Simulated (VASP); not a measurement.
**AlAs: relaxation of cell and atoms with PBEsol**

AlAs:

```
CELL_PARAMETERS angstrom
0.00000 2.83040 2.83040
2.83040 0.00000 2.83040
2.83040 2.83040 0.00000
ATOMIC_POSITIONS crystal
As 0.75000 0.75000 0.75000
Al 0.00000 0.00000 0.00000
```

- Program: VASP 6.6.1
- Task: relaxation of cell and atoms
- Functional: PBEsol
- Potentials or basis: VASP PAW PBE potentials, release 64 (As, Al)
- Cutoff: 500 eV
- k mesh: 8 × 8 × 8
- Occupations: fermi-dirac, width 0.05 eV
- Spin: no spin polarisation
- Target pressure: 10 GPa
- Dipole correction: no
- Further INCAR settings: ALGO = Normal; EDIFF = 1e-07; IBRION = 2; EDIFFG = -0.02; NSW = 80; ISIF = 3

The relaxed volume is 20.54 Å³/atom, the relaxed cell is a = 3.873 Å, b = 3.873 Å, c = 3.873 Å, α = 60.00°, β = 60.00°, γ = 60.00° and the space group after relaxing (to 0.1 Å) is F-43m (No. 216). The energy change on relaxing (the run minimises the enthalpy) is +67.4 meV/atom. The ionic steps are 4. The pressure after relaxing is 10.0 GPa and the band gap on the k mesh is 1.13 eV (least direct gap 2.78 eV).

Step by step:
```csv
step,energy change (eV),largest force (eV/Å),pressure (GPa),volume (Å³)
1,0.0000,0.0000,0.82,45.35
2,0.5065,0.0000,22.80,37.34
3,0.1297,0.0000,9.82,41.16
4,0.1348,0.0000,10.04,41.08
```

Final structure:
```yaml
crystal:
  lattice:
    - [0.00000, 2.73856, 2.73856]
    - [2.73856, 0.00000, 2.73856]
    - [2.73856, 2.73856, 0.00000]
  atoms:
    - { symbol: As, position: [0.75000, 0.75000, 0.75000] }
    - { symbol: Al, position: [0.00000, 0.00000, 0.00000] }
```

Levels at points of the mesh, in eV from the valence-band top:
| k point | band 1 | band 2 | band 3 | band 4 | band 5 | band 6 | band 7 | band 8 |
| --- | --- | --- | --- | --- | --- | --- | --- | --- |
| (0.00, 0.00, 0.00) | -12.48 | 0.00 | 0.00 | 0.00 | 2.78 | 4.43 | 4.43 | 4.43 |
| (0.50, 0.00, 0.00) | -10.81 | -6.07 | -0.90 | -0.90 | 2.46 | 4.69 | 4.69 | 7.75 |
| (0.50, 0.50, 0.00) | -10.16 | -5.81 | -2.42 | -2.42 | 1.13 | 2.21 | 11.04 | 11.04 |

Wall time 77 s on 1 thread of Intel Xeon 8259CL, with other jobs on the host, peak memory 0.17 GiB.

Caveat: the cell is relaxed towards a set pressure, so the run minimises the enthalpy, not the energy; the PAW data sets were made with another functional, which shifts forces and pressure a little. Expect the measured gap to be larger: semilocal functionals such as PBEsol lack the derivative discontinuity.
